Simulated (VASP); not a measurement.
# K4As (P4/mmm) in VASP: a series of runs

K4As is run at these levels: PBE; tasks: relaxation of shape and atoms at fixed volume.

Everything below comes from runs of VASP 6.6.1. Logs are shortened: lines on timing, memory, paths and dates and some standing lists are left out, and cuts for length are marked.

## Step 1: The cell of the first run

The structure is tetragonal, space group P4/mmm (No. 123). The conventional cell has a = 5.664 Å, b = 5.664 Å, c = 8.295 Å, α = 90.00°, β = 90.00°, γ = 90.00°. Within 4.4 Å of K (site symmetry 2mm) lie 2 As at 3.36 Å and 5 K at 3.62 to 4.00 Å. As (site symmetry 4/mmm) has 8 K at 3.36 Å within 4.4 Å.

## Step 2: Relaxation of shape and atoms at fixed volume, PBE (53.22 Å³/atom)

The input, INCAR:

```
SYSTEM = K4As
PREC = Accurate ; ENCUT = 500
EDIFF = 1E-7 ; ISMEAR = 0
SIGMA = 0.1 ; LREAL = .FALSE.
LASPH = .TRUE. ; NELM = 120
ALGO = Normal ; ISIF = 4
LWAVE = .FALSE. ; LCHARG = .FALSE.
GGA = PE ; IBRION = 2
NSW = 50 ; EDIFFG = -0.01
GGA_COMPAT = .FALSE. ; NELMIN = 4
```

The input, KPOINTS:

```
regular mesh
0
G
  8 8 6
  0 0 0
```

The input, POSCAR:

```
K4As
1.0
    5.6637485618      0.0000000000      0.0000000000
    0.0000000000      5.6637485618      0.0000000000
    0.0000000000      0.0000000000      8.2949759632
K As
4 1
Direct
    0.5000000000      0.0000000000      0.2180079831
    0.0000000000      0.5000000000      0.7819920169
    0.5000000000      0.0000000000      0.7819920169
    0.0000000000      0.5000000000      0.2180079831
    0.0000000000      0.0000000000      0.0000000000
```

Potentials or basis: VASP PAW PBE potentials, release 64 (K_sv, As).

Command:

```console
$ cat potpaw_PBE.64/K_sv/POTCAR potpaw_PBE.64/As/POTCAR > POTCAR
$ mpirun -np 1 vasp_std > vasp.out
```

OUTCAR:

```text
SYSTEM = K4As
   PREC = Accurate
   ENCUT = 500
   EDIFF = 1E-7
   ISMEAR = 0
   LREAL = .FALSE.
   LASPH = .TRUE.
   NELM = 120
   ISIF = 4
   GGA = PE
   IBRION = 2
   NSW = 50
   EDIFFG = -0.01
   NELMIN = 4

 ion  position               nearest neighbor table
   1  0.500  0.000  0.218-   5 3.36   5 3.36   3 3.62
   2  0.000  0.500  0.782-   5 3.36   5 3.36   4 3.62
   3  0.500  0.000  0.782-   5 3.36   5 3.36   1 3.62
   4  0.000  0.500  0.218-   5 3.36   5 3.36   2 3.62
   5  0.000  0.000  0.000-   1 3.36   2 3.36   3 3.36   4 3.36   2 3.36   4 3.36   1 3.36   3 3.36

  LATTYP: Found a simple tetragonal cell.
 ALAT       =     5.6637485618
 C/A-ratio  =     1.4645734839

  Lattice vectors:

 A1 = (   5.6637485618,   0.0000000000,   0.0000000000)
 A2 = (   0.0000000000,   5.6637485618,   0.0000000000)
 A3 = (   0.0000000000,   0.0000000000,   8.2949759632)

Analysis of symmetry for initial positions (statically):
=====================================================================
 Subroutine PRICEL returns:
 Original cell was already a primitive cell.

 Routine SETGRP: Setting up the symmetry group for a
 simple tetragonal supercell.

 Subroutine GETGRP returns: Found 16 space group operations
 (whereof 16 operations were pure point group operations)
 out of a pool of 16 trial point group operations.

The static configuration has the point symmetry D_4h.

Analysis of symmetry for dynamics (positions and initial velocities):
=====================================================================
 Subroutine PRICEL returns:
 Original cell was already a primitive cell.

 Routine SETGRP: Setting up the symmetry group for a
 simple tetragonal supercell.

 Subroutine GETGRP returns: Found 16 space group operations
 (whereof 16 operations were pure point group operations)
 out of a pool of 16 trial point group operations.

The dynamic configuration has the point symmetry D_4h.

 Subroutine INISYM returns: Found 16 space group operations
 (whereof 16 operations are pure point group operations),
 and found     1 'primitive' translations

[... 98 lines left out ...]
   ENCUT  =  500.0 eV  36.75 Ry    6.06 a.u.  10.33 10.33 15.12*2*pi/ulx,y,z
   NELM   =    120;   NELMIN=  4; NELMDL= -5     # of ELM steps
   EDIFF  = 0.1E-06   stopping-criterion for ELM
   LREAL  =      F    real-space projection
   EDIFFG = -.1E-01   stopping-criterion for IOM
   NSW    =     50    number of steps for IOM
   IBRION =      2    ionic relax: 0-MD 1-quasi-New 2-CG
   NFREE  =      1    steps in history (QN), initial steepest desc. (CG)
   ISIF   =      4    stress and relaxation
   ISYM   =      2    0-nonsym 1-usesym 2-fastsym
   POTIM  = 0.5000    time-step for ionic-motion
   TEBEG  =    0.0;   TEEND  =   0.0 temperature during run
   PSTRESS=    0.0 pullay stress
   NELECT =      41.0000    total number of electrons
   NUPDOWN=      -1.0000    fix difference up-down
   EMIN   =  10.00;   EMAX   =-10.00  energy-range for DOS
   EFERMI =   0.00;   METHOD = LEGACY
   ISMEAR =     0;   SIGMA  =   0.10  broadening in eV -4-tet -1-fermi 0-gaus
   EFERMI_NEDOS =   21; number of points for ismear=-14 and -15
   IALGO  =     38    algorithm
   IMIX   =      4    mixing-type and parameters
     AMIX     =   0.40;   BMIX     =  1.00
     AMIX_MAG =   1.60;   BMIX_MAG =  1.00
  volume/ion in A,a.u.               =      53.22       359.13
  Fermi-wavevector in a.u.,A,eV,Ry     =   0.877664  1.658545 10.480494  0.770295
  Thomas-Fermi vector in A             =   1.997644
   LORBIT       =      0    0 simple, 1 ext, 2 COOP (PROOUT), +10 PAW based schemes
   GGA     = PE    functional components
   LHFCALC =     F    Hartree Fock is set to
   AEXX    =    0.0000 exact exchange contribution
   IVDW    =     0    specifies the selected vdW correction
   LEPSILON=     F    determine dielectric tensor
   LRPA    =     F    only Hartree local field effects (RPA)
 conjugate gradient relaxation of ions
 non-spin polarized calculation
 Gauss-broadening in eV      SIGMA  =   0.10
  energy-cutoff  :      500.00
  volume of cell :      266.09
 maximum number of plane-waves:      6848
 NGX is ok and might be reduce to    42

--------------------------------------- Ionic step        1  -------------------------------------------

 number of electron      41.0000006 magnetization

 Free energy of the ion-electron system (eV)
  ---------------------------------------------------
  ext. energy  EPLUGINS =         0.00000000
  ---------------------------------------------------
  free energy    TOTEN  =        -9.90370272 eV

  energy without entropy =       -9.88658954  energy(sigma->0) =       -9.89514613

------------------------ aborting loop because EDIFF is reached ----------------------------------------

  FORCE on cell =-STRESS in cart. coord.  units (eV):
  Direction    XX          YY          ZZ          XY          YZ          ZX
  --------------------------------------------------------------------------------------
  -------------------------------------------------------------------------------------
  Total        0.4597219      0.4597219      0.4489796      0.0000000      0.0000000      0.0000000
  in kB        2.7681060      2.7681060      2.7034240      0.0000000      0.0000000      0.0000000
  external PRESSURE =       2.7465453 kB  Pullay stress =       0.0000000 kB
[... 182 lines left out ...]
--------------------------------------- Ionic step        6  -------------------------------------------

 number of electron      41.0000007 magnetization

 Free energy of the ion-electron system (eV)
  ---------------------------------------------------
  ext. energy  EPLUGINS =         0.00000000
  ---------------------------------------------------
  free energy    TOTEN  =        -9.90723851 eV

  energy without entropy =       -9.88952174  energy(sigma->0) =       -9.89838013

 E-fermi :   0.2471     XC(G=0):  -6.2292

 val. band max:        0.2393671658   @ k =   0.2500   0.1250   0.5000
 cond. band min:       0.2517671984   @ k =   0.3750   0.1250   0.3333
 fundamental gap:      0.0124000325
 Fermi energy:         0.2471237946

 k-point     1 :       0.0000    0.0000    0.0000
  band No.  band energies     occupation
      1     -31.2677      2.00000
      2     -31.2515      2.00000
      3     -31.2468      2.00000
      4     -31.2315      2.00000
      5     -14.8975      2.00000
      6     -14.8701      2.00000
[... 637 lines left out ...]
     23       1.8581      0.00000
     24       2.4977      0.00000

 [... further k-points ...]
[... 5 lines left out ...]
  --------------------------------------------------------------------------------------
  -------------------------------------------------------------------------------------
  Total        0.2586358      0.2586358      0.2633722      0.0000000      0.0000000      0.0000000
  in kB        1.5573141      1.5573141      1.5858330      0.0000000      0.0000000      0.0000000
  external PRESSURE =       1.5668204 kB  Pullay stress =       0.0000000 kB
[... 20 lines left out ...]
  FREE ENERGIE OF THE ION-ELECTRON SYSTEM (eV)
  ---------------------------------------------------
  free  energy   TOTEN  =        -9.9072385101 eV

  energy  without entropy=       -9.8895217403  energy(sigma->0) =       -9.89838013

 reached required accuracy - stopping structural energy minimisation
```

OSZICAR:

```text
N       E                     dE             d eps       ncg     rms          rms(c)
DAV:   1     0.304115362537E+03    0.30412E+03   -0.17519E+04  2888   0.135E+03
DAV:   2     0.161673084489E+02   -0.28795E+03   -0.28619E+03  3136   0.373E+02
DAV:   3    -0.117560086796E+02   -0.27923E+02   -0.27788E+02  4400   0.931E+01
DAV:   4    -0.129634404920E+02   -0.12074E+01   -0.12036E+01  4112   0.187E+01
[... 56 lines left out ...]
DAV:   3    -0.990725089962E+01    0.52549E-03   -0.87736E-04  3376   0.183E-01    0.240E-02
DAV:   4    -0.990723844372E+01    0.12456E-04   -0.51930E-05  3640   0.436E-02    0.107E-02
DAV:   5    -0.990723825591E+01    0.18781E-06   -0.26906E-06  4192   0.104E-02    0.558E-03
DAV:   6    -0.990723848163E+01   -0.22572E-06   -0.10250E-06  3744   0.629E-03    0.977E-04
DAV:   7    -0.990723851008E+01   -0.28456E-07   -0.40870E-07  3536   0.391E-03
   6 F= -.99072385E+01 E0= -.98983801E+01  d E =-.648231E-03
```

Run time: 25 min. Hardware: 1 thread of Oxide Virtual Turin-like, shared host; peak memory 0.5 GiB.

Results:

```
Free energy               : -9.9072 eV
Energy gained by relaxing : 0.7 meV/atom
Ionic steps               : 6
Pressure after relaxing   : 0.2 GPa
Band gap on the k mesh    : zero (an odd number of electrons rules out a gap without spin polarisation)
```

Step by step:
```csv
step,energy change (eV),largest force (eV/Å),pressure (GPa),volume (Å³)
1,0.0000,0.0547,0.27,266.09
2,-0.0005,0.0489,0.27,266.09
3,-0.0018,0.0324,0.24,266.09
4,-0.0029,0.0011,0.18,266.09
5,-0.0034,0.0000,0.17,266.09
6,-0.0035,0.0006,0.16,266.09
```

Final structure:
```
K As
1.0
     5.68402    0.00000    0.00000
     0.00000    5.68402    0.00000
     0.00000    0.00000    8.23591
K As
4 1
Direct
  0.50000 0.00000 0.22188
  0.00000 0.50000 0.77812
  0.50000 0.00000 0.77812
  0.00000 0.50000 0.22188
  0.00000 0.00000 0.00000
```

## Step 3: Relaxation of shape and atoms at fixed volume, PBE (60.35 Å³/atom)

This run uses another cell than the first one, of 60.35 Å³/atom.

The input, INCAR:

```
SYSTEM = K4As
PREC = Accurate
ENCUT = 500
EDIFF = 1E-7
ISMEAR = 0
SIGMA = 0.1
LREAL = .False.
LASPH = .True.
NELM = 120
ALGO = Normal
ISIF = 4
LWAVE = .False.
LCHARG = .False.
GGA = PE
IBRION = 2
NSW = 50
EDIFFG = -0.01
GGA_COMPAT = .False.
NELMIN = 4
```

The input, KPOINTS:

```
regular mesh
0
Gamma
  8 8 6
  0 0 0
```

The input, POSCAR:

```
K4As
1.0
    5.8646286872      0.0000000000      0.0000000000
    0.0000000000      5.8646286872      0.0000000000
    0.0000000000      0.0000000000      8.7732998300
K As
4 1
Direct
    0.5000000000      0.0000000000      0.2114135225
    0.0000000000      0.5000000000      0.7885864775
    0.5000000000      0.0000000000      0.7885864775
    0.0000000000      0.5000000000      0.2114135225
    0.0000000000      0.0000000000      0.0000000000
```

Potentials or basis: VASP PAW PBE potentials, release 64 (K_sv, As).

Command:

```console
$ cat potpaw_PBE.64/K_sv/POTCAR potpaw_PBE.64/As/POTCAR > POTCAR
$ mpirun -np 1 vasp_std > vasp.out
```

It took 33 min on 1 thread of Oxide Virtual Turin-like, shared host; peak memory 0.61 GiB.

It converged, with:

- Free energy: -9.8771 eV
- Energy gained by relaxing: 0.8 meV/atom
- Ionic steps: 5
- Pressure after relaxing: -0.4 GPa
- Band gap on the k mesh: zero (an odd number of electrons rules out a gap without spin polarisation)

Step by step:
```tsv
step	energy change (eV)	largest force (eV/Å)	pressure (GPa)	volume (Å³)
1	0.0000	0.0410	-0.49	301.75
2	-0.0004	0.0391	-0.49	301.75
3	-0.0014	0.0339	-0.47	301.75
4	-0.0030	0.0230	-0.43	301.75
5	-0.0039	0.0013	-0.36	301.75
```

Final structure:
```
CELL_PARAMETERS angstrom
5.81972 0.00000 0.00000
0.00000 5.81972 0.00000
0.00000 0.00000 8.90924
ATOMIC_POSITIONS crystal
K 0.50000 0.00000 0.20648
K 0.00000 0.50000 0.79352
K 0.50000 0.00000 0.79352
K 0.00000 0.50000 0.20648
As 0.00000 0.00000 0.00000
```

Levels at points of the mesh, in eV from the Fermi level:
```csv
k point,band 16,band 17,band 18,band 19,band 20,band 21,band 22,band 23,band 24
"(0.00, 0.00, 0.00)",-15.02,-8.86,-1.28,-1.19,-0.64,-0.64,0.88,1.23,2.81
"(0.50, 0.00, 0.00)",-15.03,-8.81,-1.47,-0.86,-0.60,0.20,0.25,1.33,1.95
"(0.50, 0.50, 0.00)",-14.97,-8.76,-1.20,-1.20,-0.52,0.58,1.27,1.39,1.50
"(0.00, 0.00, 0.50)",-15.02,-8.86,-1.63,-0.64,-0.64,-0.29,-0.13,2.13,2.33
"(0.50, 0.00, 0.50)",-15.03,-8.81,-1.39,-1.01,-0.60,-0.06,0.84,1.34,1.78
"(0.50, 0.50, 0.50)",-14.97,-8.76,-1.15,-1.15,-0.58,0.84,0.88,1.15,1.15
```
